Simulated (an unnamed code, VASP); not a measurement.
## One calculation of Rb, two programs

File INCAR:

```
SYSTEM = Rb
PREC = Accurate
ENCUT = 520
EDIFF = 1E-7
ISMEAR = -1
SIGMA = 0.08
LREAL = .FALSE.
LASPH = .TRUE.
NELM = 80
ALGO = Normal
ISIF = 2
LWAVE = .FALSE.
LCHARG = .FALSE.
GGA = PE
NBANDS = 16
```

KPOINTS

```
regular mesh
0
G
  7 7 7
  0 0 0
```

POSCAR

```
Rb
1.0
    0.0000000000      3.8360015993      3.8360015993
    3.8360015993      0.0000000000      3.8360015993
    3.8360015993      3.8360015993      0.0000000000
Rb
2
Direct
   -0.1250000000     -0.1250000000     -0.1250000000
    0.1250000000      0.1250000000      0.1250000000
```

Input for the unnamed code:

```yaml
crystal:
  lattice:
    - [0.0, 3.8360015993, 3.8360015993]
    - [3.8360015993, 0.0, 3.8360015993]
    - [3.8360015993, 3.8360015993, 0.0]
  atoms:
    - { symbol: Rb, position: [-0.125, -0.125, -0.125] }
    - { symbol: Rb, position: [0.125, 0.125, 0.125] }
kpoints:
  mp_grid: { grid: [7, 7, 7] }
  band_path:
    path:
      - [0.0, 0.0, 0.0]
      - [0.5, 0.0, 0.5]
      - [0.625, 0.25, 0.625]
      - [0.375, 0.375, 0.75]
      - [0.0, 0.0, 0.0]
      - [0.5, 0.5, 0.5]
      - [0.5, 0.25, 0.75]
      - [0.5, 0.0, 0.5]
    npoints: 8
scf:
  occupations: { method: fermi_dirac, width: 0.08 }
hamiltonian:
  xc: pbe
  pseudopotentials: { kind: paw }
output:
  forces: true
  stress: true
  eigenvalues: true
  populations: true
  dos: { projected: true, de: 0.2, e_range: [-14, 8] }
  write_density: true
  write_potential: true
  elf: true
  volumetric_format: npy
```

Change from the starting cell: volume scaled by 0.4, PAW files.

Alike in both runs: task single point; functional PBE; k mesh 7 × 7 × 7; occupations fermi-dirac, width 0.08 eV; no spin polarisation.

|  | VASP | unnamed code |
| --- | --- | --- |
| version | VASP 6.6.1 | unnamed code |
| potentials or method | VASP PAW PBE potentials, release 64 (Rb_sv) | PAW with the unnamed code's default frozen-core files, scalar-relativistic |
| plane-wave cutoff (eV) | 520 | 420 |
| valence electrons in the cell | 18 | 18 |

```tsv
	VASP	unnamed code	unnamed code less VASP
pressure (GPa)	3.7	3.7	-0.02
```

The functional is the same, so the differences come from potentials, cutoffs and numerics.

Time and hardware:

|  | unnamed code | VASP |
| --- | --- | --- |
| wall time | 3.9 s | not given |
| run on | 1 thread | 1 core |
| processor | Arm Neoverse V1 | Intel Xeon 6975P-C (Granite Rapids) |
| launch command | `dft run input.yaml --threads 1 --pin off --max-ram 2048MiB --backend cpu --events-out ev --progress --plain --runs-dir out` | `mpirun -np 1 vasp_std > vasp.out` |

Each run was timed once on a shared host, so it is rough. A time includes anything else that the run computed. The unnamed code was a development build.
